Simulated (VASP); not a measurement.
Write the native input for VASP 6.6.1 that does the following.

```yaml
Task: single point
Functional: PBEsol
Potentials_or_basis: VASP PAW PBE potentials, release 64 (Zn, O)
Cutoff: 600 eV
k_mesh: 9 × 9 × 5
Occupations: fermi-dirac, width 0.05 eV
Spin: no spin polarisation
Dipole_correction: no
Further_INCAR_settings: ALGO = Normal; EDIFF = 1e-06; NBANDS = 26
```

The structure of ZnO lies in POSCAR:

```
ZnO
1.0
    3.2493080000      0.0000000000      0.0000000000
   -1.6246540000      2.8139832727      0.0000000000
    0.0000000000      0.0000000000      5.2057090000
Zn O
2 2
Direct
    0.6695610000      0.3413150000     -0.0076450000
    0.3193350000      0.6515870000      0.5141600000
    0.3316920000      0.6765420000      0.8878760000
    0.6806100000      0.3351250000      0.3848630000
```

This cell differs from its parent crystal: atoms moved at random.

One way to write it, as run:

INCAR

```
SYSTEM = ZnO
ALGO = Normal ; EDIFF = 1E-6
ENCUT = 600 ; GGA = PS
GGA_COMPAT = .False. ; ISIF = 2
ISMEAR = -1 ; LASPH = .True.
LCHARG = .False. ; LREAL = .False.
LWAVE = .False. ; NBANDS = 26
NELM = 120 ; PREC = Accurate
SIGMA = 0.05
```

KPOINTS

```
k-points
0
Gamma
  9 9 5
  0 0 0
```

Potentials or basis: VASP PAW PBE potentials, release 64 (Zn, O).

The run is started by

```sh
$ cat potpaw_PBE.64/Zn/POTCAR potpaw_PBE.64/O/POTCAR > POTCAR
$ mpirun -np 1 vasp_std > vasp.out
```

Results of the run:

```yaml
Pressure: -0.2 GPa
Largest_force: 0.983 eV/Å
Band_gap_on_the_k_mesh: 0.66 eV
```

Caveat: the cell differs from its parent crystal (atoms moved at random); semilocal functionals underestimate gaps, and a narrow one can read as zero; the PAW data sets were made with another functional, which shifts forces and pressure a little.

Run time: 7.1 min on 1 thread of Oxide Virtual Turin-like Processor (shared host), peak memory 0.32 GiB.
